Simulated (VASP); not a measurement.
# CaF2 (Fm-3m) in VASP: a series of runs

The runs below take CaF2 through single point, with PBEsol, PBE+D3(BJ).

Everything below comes from runs of VASP 6.6.1. Logs are shortened: lines on timing, memory, paths and dates and some standing lists are left out, and cuts for length are marked.

### 1 The cell of the first run

Symmetry: Fm-3m, No. 225, cubic system. Conventional cell: a = 5.462 Å, b = 5.462 Å, c = 5.462 Å, α = 90.00°, β = 90.00°, γ = 90.00°. Ca (site symmetry m-3m) has 8 F at 2.37 Å within 3.1 Å. Within 3.1 Å of F (site symmetry -43m) lie 4 Ca at 2.37 Å and 6 F at 2.73 Å.

### 2 Single point, PBEsol

Contents of INCAR:

```
ALGO = Normal ; EDIFF = 1E-6
ENCUT = 600 ; GGA = PS
GGA_COMPAT = False ; ISIF = 2
ISMEAR = 0 ; LASPH = True
LCHARG = False ; LREAL = False
LWAVE = False ; NBANDS = 19
NELM = 120 ; PREC = Accurate
SIGMA = 0.05
```

Contents of KPOINTS:

```
k-points
0
Gamma
  8 8 8
```

Contents of POSCAR:

```
CaF2
1.0
    0.0000000000      2.7312487411      2.7312487411
    2.7312487411      0.0000000000      2.7312487411
    2.7312487411      2.7312487411      0.0000000000
Ca F
1 2
Direct
    0.0000000000      0.0000000000      0.0000000000
    0.2500000000      0.2500000000      0.2500000000
    0.7500000000      0.7500000000      0.7500000000
```

Potentials or basis: VASP PAW PBE potentials, release 64 (Ca_sv, F).

Launch:

```sh
cat potpaw_PBE.64/Ca_sv/POTCAR potpaw_PBE.64/F/POTCAR > POTCAR
mpirun -np 1 vasp_std > vasp.out
```

OUTCAR:

```text
EDIFF = 1E-6
   ENCUT = 600
   GGA = PS
   ISIF = 2
   ISMEAR = 0
   LASPH = True
   LREAL = False
   NELM = 120
   PREC = Accurate

 ion  position               nearest neighbor table
   1  0.000  0.000  0.000-   3 2.37   3 2.37   3 2.37   2 2.37   3 2.37   2 2.37   2 2.37   2 2.37

   2  0.250  0.250  0.250-   1 2.37   1 2.37   1 2.37   1 2.37
   3  0.750  0.750  0.750-   1 2.37   1 2.37   1 2.37   1 2.37

  LATTYP: Found a face centered cubic cell.
 ALAT       =     5.4624974822

  Lattice vectors:

 A1 = (   0.0000000000,   2.7312487411,   2.7312487411)
 A2 = (   2.7312487411,   0.0000000000,   2.7312487411)
 A3 = (   2.7312487411,   2.7312487411,   0.0000000000)

Analysis of symmetry for initial positions (statically):
=====================================================================
 Subroutine PRICEL returns:
 Original cell was already a primitive cell.

 Routine SETGRP: Setting up the symmetry group for a
 face centered cubic supercell.

 Subroutine GETGRP returns: Found 48 space group operations
 (whereof 48 operations were pure point group operations)
 out of a pool of 48 trial point group operations.

The static configuration has the point symmetry O_h .

Analysis of symmetry for dynamics (positions and initial velocities):
=====================================================================
 Subroutine PRICEL returns:
 Original cell was already a primitive cell.

 Routine SETGRP: Setting up the symmetry group for a
 face centered cubic supercell.

 Subroutine GETGRP returns: Found 48 space group operations
 (whereof 48 operations were pure point group operations)
 out of a pool of 48 trial point group operations.

The dynamic configuration has the point symmetry O_h .

 Subroutine INISYM returns: Found 48 space group operations
 (whereof 48 operations are pure point group operations),
 and found     1 'primitive' translations

----------------------------------------------------------------------------------------

                                     Primitive cell

  volume of cell :      40.7487

  direct lattice vectors                    reciprocal lattice vectors
     0.000000000  2.731248741  2.731248741    -0.183066446  0.183066446  0.183066446
     2.731248741  0.000000000  2.731248741     0.183066446 -0.183066446  0.183066446
     2.731248741  2.731248741  0.000000000     0.183066446  0.183066446 -0.183066446

  length of vectors
     3.862569012  3.862569012  3.862569012     0.317080386  0.317080386  0.317080386

  position of ions in fractional coordinates (direct lattice)
     0.000000000  0.000000000  0.000000000
     0.250000000  0.250000000  0.250000000
     0.750000000  0.750000000  0.750000000

  ion indices of the primitive-cell ions
   primitive index   ion index
                 1           1
                 2           2
                 3           3

----------------------------------------------------------------------------------------

 KPOINTS: k-points

Automatic generation of k-mesh.
 Grid dimensions read from file:
 generate k-points for:    8    8    8

 Generating k-lattice:

  Cartesian coordinates                     Fractional coordinates (reciprocal lattice)
    -0.022883306  0.022883306  0.022883306     0.125000000  0.000000000  0.000000000
     0.022883306 -0.022883306  0.022883306     0.000000000  0.125000000  0.000000000
     0.022883306  0.022883306 -0.022883306     0.000000000  0.000000000  0.125000000

  Length of vectors
     0.039635048  0.039635048  0.039635048

  Shift w.r.t. Gamma in fractional coordinates (k-lattice)
     0.000000000  0.000000000  0.000000000

 Subroutine IBZKPT returns following result:
 ===========================================

 Found     29 irreducible k-points:

 Following reciprocal coordinates:
            Coordinates               Weight
  0.000000  0.000000  0.000000      1.000000
  0.125000  0.000000  0.000000      8.000000
  0.250000  0.000000  0.000000      8.000000
  0.375000  0.000000  0.000000      8.000000
  0.500000  0.000000  0.000000      4.000000
  0.125000  0.125000  0.000000      6.000000
[... 16 lines left out ...]
  0.500000  0.250000  0.125000     48.000000
 -0.375000  0.250000  0.125000     24.000000
 [... further k-points ...]
   k-points           NKPTS =     29   k-points in BZ     NKDIM =     29   number of bands    NBANDS=     19
   number of dos      NEDOS =    301   number of ions     NIONS =      3
   total plane-waves  NPLWV =  32768
   dimension x,y,z NGX =    32 NGY =   32 NGZ =   32
   dimension x,y,z NGXF=    64 NGYF=   64 NGZF=   64
   ions per type =               1   2
   NGX,Y,Z   is equivalent  to a cutoff of  13.77, 13.77, 13.77 a.u.
   NGXF,Y,Z  is equivalent  to a cutoff of  27.55, 27.55, 27.55 a.u.
 SYSTEM =  unknown system
   PREC   = accura    normal or accurate (medium, high low for compatibility)
   ISTART =      0    job   : 0-new  1-cont  2-samecut
   ICHARG =      2    charge: 1-file 2-atom 10-const
[... 92 lines left out ...]
      6     -17.6759      2.00000
[... 11 lines left out ...]
     18       9.9973      0.00000
     19      13.6686      0.00000

 k-point     4 :       0.3750    0.0000    0.0000
  band No.  band energies     occupation
      1     -36.8685      2.00000
      2     -21.0438      2.00000
      3     -20.4652      2.00000
      4     -17.9599      2.00000
      5     -17.9599      2.00000
      6     -17.4931      2.00000
[... 11 lines left out ...]
     18       9.8994      0.00000
     19      12.7293      0.00000

 k-point     5 :       0.5000    0.0000    0.0000
  band No.  band energies     occupation
      1     -36.8634      2.00000
      2     -21.0366      2.00000
      3     -20.5548      2.00000
      4     -17.9663      2.00000
      5     -17.9663      2.00000
      6     -17.4165      2.00000
[... 11 lines left out ...]
     18       9.8590      0.00000
     19      12.4879      0.00000

 k-point     6 :       0.1250    0.1250    0.0000
  band No.  band energies     occupation
      1     -36.8915      2.00000
      2     -20.9666      2.00000
      3     -20.1668      2.00000
      4     -17.9388      2.00000
      5     -17.9388      2.00000
      6     -17.8174      2.00000
[... 11 lines left out ...]
     18      10.0699      0.00000
     19      15.3081      0.00000

 k-point     7 :       0.2500    0.1250    0.0000
  band No.  band energies     occupation
      1     -36.8816      2.00000
      2     -21.0290      2.00000
      3     -20.2610      2.00000
      4     -17.9564      2.00000
      5     -17.9340      2.00000
      6     -17.6908      2.00000
[... 11 lines left out ...]
     18      10.0247      0.00000
     19      14.3590      0.00000

 k-point     8 :       0.3750    0.1250    0.0000
  band No.  band energies     occupation
      1     -36.8692      2.00000
      2     -21.0540      2.00000
      3     -20.4422      2.00000
      4     -17.9718      2.00000
      5     -17.9073      2.00000
      6     -17.5441      2.00000
[... 256 lines left out ...]
 k-point    20 :      -0.3750    0.3750    0.0000
  band No.  band energies     occupation
      1     -36.8528      2.00000
      2     -21.0589      2.00000
      3     -20.6918      2.00000
      4     -18.0102      2.00000
      5     -17.8035      2.00000
      6     -17.4097      2.00000
[... 11 lines left out ...]
     18      12.8642      0.00000
     19      13.4060      0.00000

 k-point    21 :       0.5000    0.5000    0.0000
  band No.  band energies     occupation
      1     -36.8519      2.00000
      2     -21.2474      2.00000
      3     -20.4295      2.00000
      4     -18.0313      2.00000
      5     -18.0313      2.00000
      6     -17.2383      2.00000
[... 11 lines left out ...]
     18      12.0317      0.00000
     19      13.5950      0.00000

 k-point    22 :       0.3750    0.2500    0.1250
  band No.  band energies     occupation
      1     -36.8717      2.00000
      2     -21.0664      2.00000
      3     -20.3844      2.00000
      4     -17.9673      2.00000
      5     -17.9023      2.00000
      6     -17.5900      2.00000
[... 11 lines left out ...]
     18      10.1019      0.00000
     19      14.1652      0.00000

 k-point    23 :       0.5000    0.2500    0.1250
  band No.  band energies     occupation
      1     -36.8617      2.00000
      2     -21.0345      2.00000
      3     -20.5918      2.00000
      4     -17.9846      2.00000
      5     -17.8096      2.00000
      6     -17.5251      2.00000
[... 11 lines left out ...]
     18      10.7112      0.00000
     19      13.4970      0.00000

 k-point    24 :      -0.3750    0.2500    0.1250
  band No.  band energies     occupation
      1     -36.8576      2.00000
      2     -20.9669      2.00000
      3     -20.7342      2.00000
      4     -17.9923      2.00000
      5     -17.7623      2.00000
      6     -17.5035      2.00000
[... 11 lines left out ...]
     18      11.3083      0.00000
     19      12.9592      0.00000

 [... further k-points ...]

------------------------ aborting loop because EDIFF is reached ----------------------------------------

  FORCE on cell =-STRESS in cart. coord.  units (eV):
  Direction    XX          YY          ZZ          XY          YZ          ZX
  --------------------------------------------------------------------------------------
  -------------------------------------------------------------------------------------
  Total       -0.4284998     -0.4284998     -0.4284998     -0.0000000      0.0000000      0.0000000
  in kB      -16.8479648    -16.8479648    -16.8479648     -0.0000000      0.0000000      0.0000000
  external PRESSURE =     -16.8479648 kB  Pullay stress =       0.0000000 kB

 VOLUME and BASIS-vectors are now :
 -----------------------------------------------------------------------------
  energy-cutoff  :      600.00
  volume of cell :       40.75
      direct lattice vectors                 reciprocal lattice vectors
     0.000000000  2.731248741  2.731248741    -0.183066446  0.183066446  0.183066446
     2.731248741  0.000000000  2.731248741     0.183066446 -0.183066446  0.183066446
     2.731248741  2.731248741  0.000000000     0.183066446  0.183066446 -0.183066446

 POSITION                                       TOTAL-FORCE (eV/Angst)
 -----------------------------------------------------------------------------------
      0.00000      0.00000      0.00000        -0.000000      0.000000      0.000000
      1.36562      1.36562      1.36562         0.000000      0.000000      0.000000
      4.09687      4.09687      4.09687        -0.000000     -0.000000     -0.000000
 -----------------------------------------------------------------------------------
    total drift:                                0.000000     -0.000000      0.000000

  FREE ENERGIE OF THE ION-ELECTRON SYSTEM (eV)
  ---------------------------------------------------
  free  energy   TOTEN  =       -17.9023798569 eV

  energy  without entropy=      -17.9023798569  energy(sigma->0) =      -17.90237986
```

It took 16 s on 1 thread of Intel Xeon Platinum 8488C (Sapphire Rapids), shared host; peak memory 0.18 GiB.

What came out:

```
Free energy            : -17.9024 eV
Pressure               : -1.7 GPa
Band gap on the k mesh : 7.09 eV (least direct gap 7.35 eV)
```

Caveat: the PAW data sets were made with another functional, which shifts forces and pressure a little. A k mesh can miss the band edges.

### 3 Single point, PBEsol (13.54 Å³/atom)

This run uses another cell than the first one, of 13.54 Å³/atom.

Contents of INCAR:

```
SYSTEM = CaF2
ALGO = Normal
EDIFF = 1E-6
ENCUT = 600
GGA = PS
GGA_COMPAT = .False.
ISIF = 2
ISMEAR = 0
LASPH = .True.
LCHARG = .False.
LREAL = .False.
LWAVE = .False.
NBANDS = 19
NELM = 120
PREC = Accurate
SIGMA = 0.05
```

Contents of KPOINTS:

```
k-points
0
Gamma
  8 8 8
  0 0 0
```

Contents of POSCAR:

```
CaF2
1.0
    0.0000000000      2.7281707157      2.7281707157
    2.7281707157      0.0000000000      2.7281707157
    2.7281707157      2.7281707157      0.0000000000
Ca F
1 2
Direct
    0.0000000000      0.0000000000      0.0000000000
    0.2500000000      0.2500000000      0.2500000000
    0.7500000000      0.7500000000      0.7500000000
```

Potentials or basis: VASP PAW PBE potentials, release 64 (Ca_sv, F).

Launch:

```sh
cat potpaw_PBE.64/Ca_sv/POTCAR potpaw_PBE.64/F/POTCAR > POTCAR
mpirun -np 1 vasp_std > vasp.out
```

It took 16 s on 1 thread of Intel Xeon Platinum 8488C (Sapphire Rapids), shared host; peak memory 0.18 GiB.

Results (log left out):

```
Free energy            : -17.9035 eV
Pressure               : -1.4 GPa
Band gap on the k mesh : 7.11 eV (least direct gap 7.37 eV)
```

Levels at points of the mesh, in eV from the valence-band top:
```csv
k point,band 10,band 11,band 12,band 13,band 14,band 15
"(0.00, 0.00, 0.00)",-0.26,-0.26,-0.26,7.11,9.13,9.13
"(0.50, 0.00, 0.00)",-1.26,-0.85,-0.85,9.36,9.36,9.72
"(0.50, 0.50, 0.00)",-0.37,-0.37,0.00,8.03,9.49,10.09
```

Caveat: the PAW data sets were made with another functional, which shifts forces and pressure a little. A k mesh can miss the band edges.

### 4 Single point, PBEsol (13.80 Å³/atom)

This run uses another cell than the first one, of 13.80 Å³/atom.

Contents of INCAR:

```
PREC = Accurate ; ENCUT = 600
EDIFF = 1E-6 ; ISMEAR = 0
SIGMA = 0.05 ; LREAL = False
LASPH = True ; NELM = 120
ALGO = Normal ; ISIF = 2
LWAVE = False ; LCHARG = False
GGA = PS ; NBANDS = 19
GGA_COMPAT = False
```

Contents of KPOINTS:

```
Automatic mesh
0
Gamma
  8 8 8
```

Contents of POSCAR:

```
CaF2
1.0
    0.0000000000      2.7458866064      2.7458866064
    2.7458866064      0.0000000000      2.7458866064
    2.7458866064      2.7458866064      0.0000000000
Ca F
1 2
Direct
    0.0000000000      0.0000000000      0.0000000000
    0.2500000000      0.2500000000      0.2500000000
    0.7500000000      0.7500000000      0.7500000000
```

Launch:

```sh
cat potpaw_PBE.64/Ca_sv/POTCAR potpaw_PBE.64/F/POTCAR > POTCAR
mpirun -np 1 vasp_std > vasp.out
```

It took 16 s on 1 thread of Intel Xeon Platinum 8488C (Sapphire Rapids), shared host; peak memory 0.18 GiB.

The run converged. Its results:

| Item | Value |
| --- | --- |
| Free energy | -17.8946 eV |
| Pressure | -2.9 GPa |
| Band gap on the k mesh | 7.00 eV (least direct gap 7.26 eV) |

Levels at points of the mesh, in eV from the valence-band top:
| k point | band 10 | band 11 | band 12 | band 13 | band 14 | band 15 |
| --- | --- | --- | --- | --- | --- | --- |
| (0.00, 0.00, 0.00) | -0.26 | -0.26 | -0.26 | 7.00 | 9.06 | 9.06 |
| (0.50, 0.00, 0.00) | -1.24 | -0.83 | -0.83 | 9.28 | 9.28 | 9.60 |
| (0.50, 0.50, 0.00) | -0.36 | -0.36 | 0.00 | 7.98 | 9.38 | 9.99 |

Caveat: the PAW data sets were made with another functional, which shifts forces and pressure a little. A k mesh can miss the band edges.

### 5 Single point, PBE+D3(BJ)

Contents of INCAR:

```
SYSTEM = CaF2
ALGO = Normal
EDIFF = 1E-6
ENCUT = 600
GGA = PE
GGA_COMPAT = .False.
ISIF = 2
ISMEAR = 0
IVDW = 12
LASPH = .True.
LCHARG = .True.
LELF = .True.
LREAL = .False.
LVHAR = .True.
LWAVE = .False.
NBANDS = 19
NELM = 120
PREC = Accurate
SIGMA = 0.05
```

Contents of KPOINTS:

```
k-points
0
Gamma
  8 8 8
  0 0 0
```

Contents of POSCAR:

```
CaF2
1.0
    0.0000000000      2.7312487411      2.7312487411
    2.7312487411      0.0000000000      2.7312487411
    2.7312487411      2.7312487411      0.0000000000
Ca F
1 2
Direct
    0.0000000000      0.0000000000      0.0000000000
    0.2500000000      0.2500000000      0.2500000000
    0.7500000000      0.7500000000      0.7500000000
```

Launch:

```sh
cat potpaw_PBE.64/Ca_sv/POTCAR potpaw_PBE.64/F/POTCAR > POTCAR
mpirun -np 1 vasp_std > vasp.out
```

Run time: 16 s. Hardware: 1 thread of Intel Xeon Platinum 8488C (Sapphire Rapids), shared host; peak memory 0.2 GiB.

The run converged. Its results:

```yaml
Free_energy: -17.8030 eV
Pressure: 0.5 GPa
Band_gap_on_the_k_mesh: 7.28 eV (least direct gap 7.53 eV)
Dispersion_energy_per_atom: -0.157 eV
```

Levels at points of the mesh, in eV from the valence-band top:
| k point | band 9 | band 10 | band 11 | band 12 | band 13 | band 14 | band 15 | band 16 |
| --- | --- | --- | --- | --- | --- | --- | --- | --- |
| (0.00, 0.00, 0.00) | -2.11 | -0.26 | -0.26 | -0.26 | 7.28 | 9.17 | 9.17 | 11.23 |
| (0.50, 0.00, 0.00) | -1.29 | -1.24 | -0.83 | -0.83 | 9.38 | 9.38 | 9.75 | 10.73 |
| (0.50, 0.50, 0.00) | -1.65 | -0.36 | -0.36 | 0.00 | 8.12 | 9.52 | 10.08 | 10.87 |

### 6 Single point, PBE+D3(BJ) (13.64 Å³/atom)

This run uses another cell than the first one, of 13.64 Å³/atom.

Contents of INCAR:

```
ALGO = Normal ; EDIFF = 1E-6
ENCUT = 600 ; GGA = PE
GGA_COMPAT = F ; ISIF = 2
ISMEAR = 0 ; IVDW = 12
LASPH = T ; LCHARG = F
LREAL = F ; LWAVE = F
NBANDS = 19 ; NELM = 120
PREC = Accurate ; SIGMA = 0.05
```

Contents of KPOINTS:

```
k-points
0
Gamma
  8 8 8
```

Contents of POSCAR:

```
CaF2
1.0
    0.0000000000      2.7348855613      2.7348855613
    2.7348855613      0.0000000000      2.7348855613
    2.7348855613      2.7348855613      0.0000000000
Ca F
1 2
Direct
    0.0000000000      0.0000000000      0.0000000000
    0.2500000000      0.2500000000      0.2500000000
    0.7500000000      0.7500000000      0.7500000000
```

Potentials or basis: VASP PAW PBE potentials, release 64 (Ca_sv, F).

Launch:

```sh
cat potpaw_PBE.64/Ca_sv/POTCAR potpaw_PBE.64/F/POTCAR > POTCAR
mpirun -np 1 vasp_std > vasp.out
```

Wall time 15 s (1 thread of Intel Xeon Platinum 8488C (Sapphire Rapids), shared host); peak memory 0.19 GiB.

Results (log left out):

| Quantity | Value |
| --- | --- |
| Free energy | -17.8039 eV |
| Pressure | 0.2 GPa |
| Band gap on the k mesh | 7.26 eV (least direct gap 7.51 eV) |
| Dispersion energy per atom | -0.156 eV |

Levels at points of the mesh, in eV from the valence-band top:
```
           k point  band 10  band 11  band 12  band 13  band 14  band 15
(0.00, 0.00, 0.00)    -0.26    -0.26    -0.26     7.26     9.15     9.15
(0.50, 0.00, 0.00)    -1.23    -0.83    -0.83     9.36     9.36     9.72
(0.50, 0.50, 0.00)    -0.36    -0.36     0.00     8.11     9.49    10.06
```

A k mesh can miss the band edges.

### 7 Summary

| level | cell | gap on the mesh (eV) | pressure (GPa) |
| --- | --- | --- | --- |
| PBEsol | a = 3.863 Å, angles 60.0°, 3 atoms | 7.09 | -1.7 |
| PBEsol | a = 3.858 Å, angles 60.0°, 3 atoms | 7.11 | -1.4 |
| PBEsol | a = 3.883 Å, angles 60.0°, 3 atoms | 7.00 | -2.9 |
| PBE+D3(BJ) | a = 3.863 Å, angles 60.0°, 3 atoms | 7.28 | 0.5 |
| PBE+D3(BJ) | a = 3.868 Å, angles 60.0°, 3 atoms | 7.26 | 0.2 |

Alike in all rows: task single point; potentials or basis VASP PAW PBE potentials, release 64 (Ca_sv, F); no spin polarisation; k mesh 8 × 8 × 8; cutoff (eV) 600; smearing gaussian 0.05 eV.

Caveats: the PAW data sets were made with another functional, which shifts forces and pressure a little (at least some runs).

Total energies depend on the potentials used, so only differences within one code and one set of settings carry meaning.
